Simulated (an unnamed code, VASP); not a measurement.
# LiNbO3 in VASP and in the unnamed code

POSCAR

```
LiNbO3
1.0
    2.5689000000      1.4831551065      4.4995666667
   -2.5689000000      1.4831551065      4.4995666667
    0.0000000000     -2.9663102130      4.4995666667
Li Nb O
2 2 6
Direct
    0.2500000000      0.2500000000      0.2500000000
    0.7500000000      0.7500000000      0.7500000000
    0.0000000000      0.0000000000      0.0000000000
    0.5000000000      0.5000000000      0.5000000000
    0.1243500000      0.3756500000      0.7500000000
    0.7500000000      0.1243500000      0.3756500000
    0.3756500000      0.7500000000      0.1243500000
    0.2500000000      0.8756500000      0.6243500000
    0.8756500000      0.6243500000      0.2500000000
    0.6243500000      0.2500000000      0.8756500000
```

INCAR.step1

```
SYSTEM = LiNbO3
PREC = Accurate
ENCUT = 600
ISMEAR = 0
SIGMA = 0.02
LREAL = .False.
LASPH = .True.
NELM = 80
GGA = PE
ALGO = Normal
EDIFF = 1E-4
LWAVE = .True.
LCHARG = .False.
```

INCAR.step2

```
SYSTEM = LiNbO3
PREC = Accurate
ENCUT = 600
EDIFF = 1E-6
ISMEAR = 0
SIGMA = 0.02
LREAL = .False.
LASPH = .True.
NELM = 80
ALGO = Normal
ISIF = 3
LWAVE = .False.
LCHARG = .False.
METAGGA = R2SCAN
LMIXTAU = .True.
IBRION = 2
NSW = 100
EDIFFG = -0.005
ISTART = 1
```

File KPOINTS:

```
regular mesh
0
Gamma
  6 6 6
  0 0 0
```

Input for the unnamed code:

```yaml
crystal:
  lattice:
    - [2.5689, 1.4831551065, 4.4995666667]
    - [-2.5689, 1.4831551065, 4.4995666667]
    - [0.0, -2.966310213, 4.4995666667]
  atoms:
    - { symbol: Li, position: [0.25, 0.25, 0.25] }
    - { symbol: Li, position: [0.75, 0.75, 0.75] }
    - { symbol: Nb, position: [0.0, 0.0, 0.0] }
    - { symbol: Nb, position: [0.5, 0.5, 0.5] }
    - { symbol: O, position: [0.12435, 0.37565, 0.75] }
    - { symbol: O, position: [0.75, 0.12435, 0.37565] }
    - { symbol: O, position: [0.37565, 0.75, 0.12435] }
    - { symbol: O, position: [0.25, 0.87565, 0.62435] }
    - { symbol: O, position: [0.87565, 0.62435, 0.25] }
    - { symbol: O, position: [0.62435, 0.25, 0.87565] }
basis:
  ecutwfc: 500
kpoints:
  mp_grid: { grid: [6, 6, 6] }
hamiltonian:
  xc: r2scan
scf:
  occupations: { method: gaussian, width: 0.02 }
output:
  forces: true
  stress: true
  eigenvalues: true
  write_density: true
  write_potential: true
  elf: true
  volumetric_format: npy
relax:
  adjacent_minimum: "off"
  f_tol: 0.005
  max_steps: 80
  cell: { stress_tol: 0.05 }
```

Alike in both runs: task relaxation of cell and atoms; functional r2SCAN; k mesh 6 × 6 × 6; occupations gaussian, width 0.02 eV; no spin polarisation.

|  | VASP | unnamed code |
| --- | --- | --- |
| version | VASP 6.6.1 | unnamed code |
| potentials or method | VASP PAW PBE potentials, release 64 (Li_sv, Nb_sv, O) | scalar-relativistic, plane waves, PAW |
| plane-wave cutoff (eV) | 600 | 500 |
| valence electrons in the cell | 68 | 68 |

```tsv
	VASP	unnamed code	unnamed code less VASP
gap on the k mesh at the Fermi level, each at its own relaxed structure (eV)	2.97	2.98	+0.004
relaxed volume (Å³/atom)	10.60	10.62	+0.022
relaxed length of the cell vector where the two differ most in proportion (Å)	5.452	5.457	+0.0051
```

VASP's potentials were made for PBE, not for r2SCAN.

Noted on VASP's run: the cutoff is under 1.25 times that of the potentials, so the pressure is a little rough.

Run times:

|  | VASP | unnamed code |
| --- | --- | --- |
| wall time | not given | 59 s |
| run on | 1 core | 2 threads |
| processor | Intel Xeon 6975P-C (Granite Rapids) | Intel Xeon Platinum 8259CL (Skylake/Cascade Lake) |
| launch command | `mpirun -np 1 vasp_std > vasp.out` | `dft run input.yaml --threads 2 --pin off --max-ram 5120MiB --backend cpu --events-out ev --progress --plain --runs-dir out` |

Each run was timed once on a shared host, so it is rough. The unnamed code's time covers its whole relaxation, of 6 steps. The unnamed code was a development build. These times show the scale of the cost.
